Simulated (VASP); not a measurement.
Al4Cu, 5 atoms in the cell. Symmetry: P6/mmm, No. 191, hexagonal system. Conventional cell: a = 5.364 Å, b = 5.364 Å, c = 4.633 Å, α = 90.00°, β = 90.00°, γ = 120.00°. Al (site symmetry 6/mmm) has 2 Cu at 2.32 Å and 6 Al at 2.68 Å within 3.1 Å. Al (site symmetry mmm) has 6 Al at 2.68 Å and 4 Cu at 3.54 Å within 3.6 Å. Within 3.1 Å of Cu (site symmetry 6/mmm) lie 2 Al at 2.32 Å. The cell was generated, and may not be a known phase.

```yaml
Program: VASP 6.6.1
Task: single point
Functional: PBE
Potentials_or_basis: VASP PAW PBE potentials, release 64 (Al, Cu)
Cutoff: 520 eV
k_mesh: 6 × 6 × 4
Occupations: gaussian, width 0.1 eV
Spin: no spin polarisation
Dipole_correction: no
Further_INCAR_settings: ALGO = Normal; EDIFF = 1e-06; NBANDS = 20
```

Potentials or basis: VASP PAW PBE potentials, release 64 (Al, Cu).

The run is started by

```bash
$ cat potpaw_PBE.64/Al/POTCAR potpaw_PBE.64/Cu/POTCAR > POTCAR
$ mpirun -np 1 vasp_std > vasp.out
```

Hardware: 1 thread of Intel(R) Xeon(R) 6975P-C (Granite Rapids), on a shared host.

Q: How long does it take, and how much memory?

A: Run time: 36 s on 1 thread of Intel(R) Xeon(R) 6975P-C (Granite Rapids), on a shared host, peak memory 0.24 GiB. Counts: scf iterations 17, k points 21.
